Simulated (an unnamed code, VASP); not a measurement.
## InRu2 in VASP and in the unnamed code

```
In Ru
1.0
     2.82779    0.00000    0.00000
     0.15449    5.96480    0.00000
     0.05533    1.48856    6.05943
In Ru
2 4
Direct
  0.50102 0.55055 0.22510
  0.49898 0.44945 0.77490
  0.01625 0.19370 0.52236
  0.00988 0.13844 0.10850
  0.98375 0.80630 0.47764
  0.99012 0.86156 0.89150
```

Change from the starting cell: the structure that the rattled cell fell into.

Alike in both runs: task single point; functional PBE; k mesh 6 × 4 × 4; occupations gaussian, width 0.1 eV; no spin polarisation.

```csv
,VASP,unnamed code
version,VASP 6.6.1,unnamed code
potentials or method,"VASP PAW PBE potentials, release 64 (In_d, Ru_pv), cutoff 520 eV","scalar-relativistic, plane waves, PAW"
valence electrons in the cell,82,90
```

```csv
,VASP,unnamed code,unnamed code less VASP
gap on the k mesh at the Fermi level (eV),none,none,-
pressure (GPa),-0.3,-0.4,-0.09
"traceless stress, the component that is largest in VASP (GPa)",1.51,1.59,+0.074
rms of the force components (eV/Å),0.153,0.155,+0.0012
```

Atom by atom the forces differ by 0.013 eV/Å (rms over components). A gap of «none» marks a metal or a gap that the smearing closes. The functional is the same, so the differences come from potentials, cutoffs and numerics. VASP's potentials hold 82 valence electrons a cell and the unnamed code's 90, so a difference there can come from the potentials and not from the codes.

The k mesh is coarse, so the values compare programs but aren't converged.

How long it took:

- unnamed code: 8.7 s of wall time on 1 thread of an Intel Xeon Platinum 8581C (Emerald Rapids), started by `dft run input.yaml --threads 1 --pin off --max-ram 2560MiB --backend cpu --events-out ev --progress --plain --runs-dir out`.

Each run was timed once on a host shared with other jobs, which can slow it. A time includes anything else that the run computed. The unnamed code was a development build. These times show the scale of the cost.
